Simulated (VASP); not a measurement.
# MgS (Fm-3m) in VASP: notebook, part 2 of 3

VASP 6.6.1.

### Step 3. G0W0 quasiparticle levels, PBE

File POSCAR:

```
MgS
1.0
    0.0000000000      2.6015179370      2.6015179370
    2.6015179370      0.0000000000      2.6015179370
    2.6015179370      2.6015179370      0.0000000000
Mg S
1 1
Direct
    0.0000000000      0.0000000000      0.0000000000
    0.5000000000      0.5000000000      0.5000000000
```

File INCAR.step1:

```
SYSTEM = MgS
PREC     = Accurate       ! precision mode
ENCUT    = 500            ! plane-wave cutoff, eV
EDIFF    = 1E-8           ! SCF threshold, eV
ISMEAR   = 0              ! smearing method
SIGMA    = 0.01           ! smearing width, eV
LREAL    = .False.        ! projectors in reciprocal space
LASPH    = .True.         ! aspherical terms in the spheres
NELM     = 100            ! most SCF steps
ALGO     = Normal         ! electronic algorithm
LWAVE    = .True.         ! write WAVECAR
LCHARG   = .False.        ! write CHGCAR
GGA      = PE             ! functional
```

File INCAR.step2:

```
SYSTEM = MgS
PREC     = Accurate       ! precision mode
ENCUT    = 500            ! plane-wave cutoff, eV
EDIFF    = 1E-8           ! SCF threshold, eV
ISMEAR   = 0              ! smearing method
SIGMA    = 0.01           ! smearing width, eV
LREAL    = .False.        ! projectors in reciprocal space
LASPH    = .True.         ! aspherical terms in the spheres
NELM     = 1              ! most SCF steps
ALGO     = Exact          ! electronic algorithm
LWAVE    = .True.         ! write WAVECAR
LCHARG   = .False.        ! write CHGCAR
GGA      = PE             ! functional
NBANDS   = 96             ! bands
LOPTICS  = .True.         ! frequency-dependent dielectric function
ISTART   = 1
```

File INCAR.step3:

```
SYSTEM = MgS
PREC     = Accurate       ! precision mode
ENCUT    = 500            ! plane-wave cutoff, eV
EDIFF    = 1E-8           ! SCF threshold, eV
ISMEAR   = 0              ! smearing method
SIGMA    = 0.01           ! smearing width, eV
LREAL    = .False.        ! projectors in reciprocal space
LASPH    = .True.         ! aspherical terms in the spheres
ALGO     = EVGW0          ! electronic algorithm
LWAVE    = .False.        ! write WAVECAR
LCHARG   = .False.        ! write CHGCAR
GGA      = PE             ! functional
NELMGW   = 1            
NBANDS   = 96             ! bands
ENCUTGW  = 60             ! cutoff of the response function
NOMEGA   = 48             ! frequency points
PRECFOCK = Fast         
ISTART   = 1            
NBANDSGW = 12
```

File KPOINTS:

```
regular mesh
0
Gamma
  4 4 4
  0 0 0
```

Potentials or basis: VASP PAW PBE potentials, release 64 (Mg_GW, S_GW).

On the command line:

```console
$ cat potpaw_PBE.64/Mg_GW/POTCAR potpaw_PBE.64/S_GW/POTCAR > POTCAR
$ cp INCAR.step1 INCAR
$ mpirun -np 1 vasp_std > vasp.out
$ cp INCAR.step2 INCAR
$ mpirun -np 1 vasp_std > vasp.out
$ cp INCAR.step3 INCAR
$ mpirun -np 1 vasp_std > vasp.out
```

OUTCAR:

```text
SYSTEM = MgS
   PREC = Accurate
   ENCUT = 500
   EDIFF = 1E-8
   ISMEAR = 0
   LREAL = .False.
   LASPH = .True.
   GGA = PE
   NELMGW = 1
   ENCUTGW = 60
   PRECFOCK = Fast
   ISTART = 1

 ion  position               nearest neighbor table
   1  0.000  0.000  0.000-
   2  0.500  0.500  0.500-

  LATTYP: Found a face centered cubic cell.
 ALAT       =     5.2030358740

  Lattice vectors:

 A1 = (   0.0000000000,   2.6015179370,   2.6015179370)
 A2 = (   2.6015179370,   0.0000000000,   2.6015179370)
 A3 = (   2.6015179370,   2.6015179370,   0.0000000000)

Analysis of symmetry for initial positions (statically):
=====================================================================
 Subroutine PRICEL returns:
 Original cell was already a primitive cell.

 Routine SETGRP: Setting up the symmetry group for a
 face centered cubic supercell.

 Subroutine GETGRP returns: Found 48 space group operations
 (whereof 48 operations were pure point group operations)
 out of a pool of 48 trial point group operations.

The static configuration has the point symmetry O_h .

Analysis of symmetry for dynamics (positions and initial velocities):
=====================================================================
 Subroutine PRICEL returns:
 Original cell was already a primitive cell.

 Routine SETGRP: Setting up the symmetry group for a
 face centered cubic supercell.

 Subroutine GETGRP returns: Found 48 space group operations
 (whereof 48 operations were pure point group operations)
 out of a pool of 48 trial point group operations.

The dynamic configuration has the point symmetry O_h .

 Subroutine INISYM returns: Found 48 space group operations
 (whereof 48 operations are pure point group operations),
 and found     1 'primitive' translations

----------------------------------------------------------------------------------------

                                     Primitive cell

  volume of cell :      35.2136

  direct lattice vectors                    reciprocal lattice vectors
     0.000000000  2.601517937  2.601517937    -0.192195484  0.192195484  0.192195484
     2.601517937  0.000000000  2.601517937     0.192195484 -0.192195484  0.192195484
     2.601517937  2.601517937  0.000000000     0.192195484  0.192195484 -0.192195484

  length of vectors
     3.679101949  3.679101949  3.679101949     0.332892344  0.332892344  0.332892344

  position of ions in fractional coordinates (direct lattice)
     0.000000000  0.000000000  0.000000000
     0.500000000  0.500000000  0.500000000

  ion indices of the primitive-cell ions
   primitive index   ion index
                 1           1
                 2           2

----------------------------------------------------------------------------------------

 KPOINTS: regular mesh

Automatic generation of k-mesh.
 Grid dimensions read from file:
 generate k-points for:    4    4    4

 Generating k-lattice:

  Cartesian coordinates                     Fractional coordinates (reciprocal lattice)
    -0.048048871  0.048048871  0.048048871     0.250000000  0.000000000  0.000000000
     0.048048871 -0.048048871  0.048048871     0.000000000  0.250000000  0.000000000
     0.048048871  0.048048871 -0.048048871     0.000000000  0.000000000  0.250000000

  Length of vectors
     0.083223086  0.083223086  0.083223086

  Shift w.r.t. Gamma in fractional coordinates (k-lattice)
     0.000000000  0.000000000  0.000000000

 Subroutine IBZKPT returns following result:
 ===========================================

 Found      8 irreducible k-points:

 Following reciprocal coordinates:
            Coordinates               Weight
  0.000000  0.000000  0.000000      1.000000
  0.250000  0.000000  0.000000      8.000000
  0.500000  0.000000  0.000000      4.000000
  0.250000  0.250000  0.000000      6.000000
  0.500000  0.250000  0.000000     24.000000
 -0.250000  0.250000  0.000000     12.000000
  0.500000  0.500000  0.000000      3.000000
 -0.250000  0.500000  0.250000      6.000000
   k-points           NKPTS =      8   k-points in BZ     NKDIM =     64   number of bands    NBANDS=     96
   number of dos      NEDOS =    301   number of ions     NIONS =      2
   total plane-waves  NPLWV =  21952
   dimension x,y,z NGX =    28 NGY =   28 NGZ =   28
   dimension x,y,z NGXF=    56 NGYF=   56 NGZF=   56
   ions per type =               1   1
   NGX,Y,Z   is equivalent  to a cutoff of  12.65, 12.65, 12.65 a.u.
   NGXF,Y,Z  is equivalent  to a cutoff of  25.30, 25.30, 25.30 a.u.
 SYSTEM =  MgS
   PREC   = accura    normal or accurate (medium, high low for compatibility)
   ISTART =      1    job   : 0-new  1-cont  2-samecut
   ICHARG =      0    charge: 1-file 2-atom 10-const
   ISPIN  =      1    spin polarized calculation?
   LNONCOLLINEAR =      F non collinear calculations
   LSORBIT =      F    spin-orbit coupling
   LASPH  =      T    aspherical Exc in radial PAW
   ENCUT  =  500.0 eV  36.75 Ry    6.06 a.u.   6.71  6.71  6.71*2*pi/ulx,y,z
   NELM   =     60;   NELMIN=  2; NELMDL=  0     # of ELM steps
   EDIFF  = 0.1E-07   stopping-criterion for ELM
   LREAL  =      F    real-space projection
   EDIFFG = 0.1E-06   stopping-criterion for IOM
   NSW    =      0    number of steps for IOM
   IBRION =     -1    ionic relax: 0-MD 1-quasi-New 2-CG
   NFREE  =      0    steps in history (QN), initial steepest desc. (CG)
   ISIF   =      0    stress and relaxation
   ISYM   =      3    0-nonsym 1-usesym 2-fastsym
   POTIM  = 0.5000    time-step for ionic-motion
   TEBEG  =    0.0;   TEEND  =   0.0 temperature during run
   PSTRESS=    0.0 pullay stress
   NELECT =       8.0000    total number of electrons
   NUPDOWN=      -1.0000    fix difference up-down
   EMIN   =  10.00;   EMAX   =-10.00  energy-range for DOS
   EFERMI =   0.00;   METHOD = LEGACY
   ISMEAR =     0;   SIGMA  =   0.01  broadening in eV -4-tet -1-fermi 0-gaus
   EFERMI_NEDOS =   21; number of points for ismear=-14 and -15
   IALGO  =     38    algorithm
   IMIX   =      4    mixing-type and parameters
     AMIX     =   0.40;   BMIX     =  1.00
     AMIX_MAG =   1.60;   BMIX_MAG =  1.00
  volume/ion in A,a.u.               =      17.61       118.82
  Fermi-wavevector in a.u.,A,eV,Ry     =   0.998929  1.887702 13.576701  0.997859
  Thomas-Fermi vector in A             =   2.131185
   LORBIT       =      0    0 simple, 1 ext, 2 COOP (PROOUT), +10 PAW based schemes
   GGA     = PE    functional components
   LHFCALC =     T    Hartree Fock is set to
   PRECFOCK=fast      Normal, Fast or Accurate (Low or Medium for compatibility)
   ENCUT4O =  -1.0   cutoff for four orbital integrals eV
   NKREDX  =     1    reduce k-point grid by
   NKREDY  =     1    reduce k-point grid by
   NKREDZ  =     1    reduce k-point grid by
   AEXX    =    1.0000 exact exchange contribution
   HFSCREEN=    0.0000 screening length (either q_TF or 0.3 A-1)
   HFSCREENC=   0.0000 screening length for correlation (either q_TF or 0.3 A-1)
   ENCUTFOCK=  -1.0 apply spherical cutoff to Coloumb kernel
   IVDW    =     0    specifies the selected vdW correction
   LEPSILON=     F    determine dielectric tensor
   LRPA    =     F    only Hartree local field effects (RPA)
   LRPAFORCE           =     F    calculate RPA forces
   ENCUTGW             =  60.0    cutoff for response function in eV
   ENCUTGWSOFT         =  48.0    soft cutoff for Coulomb kernel in GW response function in eV
   ENCUTLF             =  -1.0    cutoff for local field effects
   NELMGW              =     1    number of iterations in solving QP/BSE equation
   NELMHF              =     1    number of iterations in the inner HF iteration
   NKREDLFX            =     1    NKREDLFY  =   1   NKREDLFZ  =   1
 non-spin polarized calculation
 Gauss-broadening in eV      SIGMA  =   0.01
  energy-cutoff  :      500.00
  volume of cell :       35.21
 maximum number of plane-waves:       896
 NGX is ok and might be reduce to    28
  NGX = 16; NGY = 16; NGZ = 16
   NGX = 13   NGY = 13   NGZ = 13
 maximum number of plane-waves:        43
 NGX is ok and might be reduce to    10

 QP shifts <psi_nk| G(iteration)W_0 |psi_nk>: iteration 1
 for sc-GW calculations column KS-energies equals QP-energies in previous step
 and V_xc(KS)=  KS-energies - (<T + V_ion + V_H > + <T+V_H+V_ion>^1  + <V_x>^1)

 k-point   1 :       0.0000    0.0000    0.0000
  band No.  KS-energies  QP-energies   sigma(KS)   V_xc(KS)     V^pw_x(r,r')   Z            occupation Imag(sigma)

      1      -8.9031      -9.4570     -13.3700     -12.5924     -20.8482       0.7123       2.0000       1.5449
      2       3.7694       3.1853     -14.0536     -13.2991     -16.2918       0.7741       2.0000       0.0877
      3       3.7694       3.1853     -14.0536     -13.2991     -16.2918       0.7741       2.0000       0.0877
      4       3.7694       3.1853     -14.0536     -13.2991     -16.2918       0.7741       2.0000       0.0877
      5       7.4664       8.1363      -9.1642     -10.0068      -5.3349       0.7950       0.0000      -0.0797
      6      11.6705      12.3317      -8.5133      -9.3531      -4.2292       0.7873       0.0000      -0.1050
      7      11.6705      12.3317      -8.5133      -9.3531      -4.2292       0.7873       0.0000      -0.1050
      8      11.6705      12.3317      -8.5133      -9.3531      -4.2292       0.7873       0.0000      -0.1050
      9      14.0200      14.9535      -9.2526     -10.4704      -4.5845       0.7665       0.0000      -0.1636
     10      14.0200      14.9535      -9.2526     -10.4704      -4.5845       0.7665       0.0000      -0.1636
     11      16.3030      16.2519      -7.3223      -7.2547      -1.8104       0.7563       0.0000      -0.3483
     12      16.9252      17.4317      -7.7688      -8.4478      -2.0448       0.7459       0.0000      -0.4379
[... 100 lines left out ...]
      1      -7.1745      -7.4593     -14.2049     -13.7976     -21.4358       0.6992       2.0000       1.1234
      2       0.5322      -0.3858     -12.4699     -11.2429     -15.3373       0.7482       2.0000       0.1329
      3       0.5322      -0.3858     -12.4699     -11.2429     -15.3373       0.7482       2.0000       0.1329
      4       1.4018       0.6263     -12.4876     -11.4684     -14.9863       0.7608       2.0000       0.1102
      5       8.9898       9.8056      -9.3418     -10.3801      -5.6087       0.7857       0.0000      -0.0860
      6      11.6928      12.3525      -9.1976     -10.0469      -4.8531       0.7768       0.0000      -0.1183
      7      11.6928      12.3525      -9.1976     -10.0469      -4.8531       0.7768       0.0000      -0.1183
      8      11.7890      12.5017      -8.4494      -9.3748      -3.8719       0.7702       0.0000      -0.1360
      9      18.0550      18.6876      -8.9913      -9.8361      -3.0984       0.7489       0.0000      -0.5490
     10      18.0550      18.6876      -8.9913      -9.8361      -3.0984       0.7489       0.0000      -0.5490
     11      19.3448      20.1866      -9.5294     -10.6351      -3.7099       0.7614       0.0000      -0.5919
     12      19.4521      20.5605     -10.5796     -12.0562      -4.7658       0.7506       0.0000      -0.5057
```

It took 75 s on 1 thread of Intel Xeon Platinum 8488C (Sapphire Rapids), shared host; peak memory 0.3 GiB.

What came out:

```
Band gap on the k mesh, mean-field level : 2.75 eV, indirect (least direct gap 3.70 eV)
Quasiparticle gap                        : 3.98 eV
Least direct quasiparticle gap           : 4.95 eV
```

Caveat: the k points lie up to 0.52 Å⁻¹ apart; bands, screening cutoff and mesh are small and nothing is extrapolated, so the quasiparticle values aren't converged. A k mesh can miss the band edges.

(Part 2 of 3 ends here.)
